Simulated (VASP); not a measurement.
## BN: single point with LDA

Crystal: BN.

```
CELL_PARAMETERS angstrom
2.48261 0.00000 0.00000
-1.24131 2.15000 0.00000
0.00000 0.00000 4.31329
ATOMIC_POSITIONS crystal
B 0.66667 0.33333 0.01767
B 0.33333 0.66667 0.51767
N 0.66667 0.33333 0.62529
N 0.33333 0.66667 0.12529
```

This cell differs from its parent crystal: atoms shifted along a free coordinate, c/a of the conventional cell at fixed volume 1.7374.

```yaml
Program: VASP 6.6.1
Task: single point
Functional: LDA
Potentials_or_basis: VASP PAW LDA potentials, release 64 (B, N)
Cutoff: 600 eV
k_mesh: 12 × 12 × 6
Occupations: gaussian, width 0.05 eV
Spin: no spin polarisation
```

```json
{"Pressure": "6.7 GPa", "Largest force": "1.306 eV/Å", "Band gap on the k mesh": "5.42 eV (least direct gap 6.42 eV)"}
```

Forces in eV/Å, atoms in the order of the input:
```
B    0.000  0.000 -1.306
B    0.000  0.000 -1.306
N    0.000  0.000  1.306
N    0.000  0.000  1.306
```

Stress tensor (GPa, compression positive):
```
 20.80   0.00   0.00
  0.00  20.80   0.00
  0.00   0.00 -21.36
```

Levels at points of the mesh, in eV from the valence-band top:
```tsv
k point	band 5	band 6	band 7	band 8	band 9	band 10	band 11	band 12
(0.00, 0.00, 0.00)	-2.20	-0.55	-0.55	0.00	6.42	8.86	8.86	10.79
(0.50, 0.00, 0.00)	-6.80	-5.27	-4.08	-3.02	7.02	7.42	11.18	11.95
(0.00, 0.00, 0.50)	-1.44	-1.44	-1.44	-1.44	9.93	9.93	10.12	10.12
(0.50, 0.00, 0.50)	-4.28	-4.28	-3.60	-3.60	5.99	5.99	9.57	9.57
```

Run time: 20 s on 1 thread of Intel Xeon 8481C, with other jobs on the host, peak memory 0.14 GiB.

Caveat: the stress differs along the axes, from -21 to 21 GPa; forces of over 1 eV/Å act on the atoms, so gaps and moduli don't describe the material at rest. A k mesh can miss the band edges.
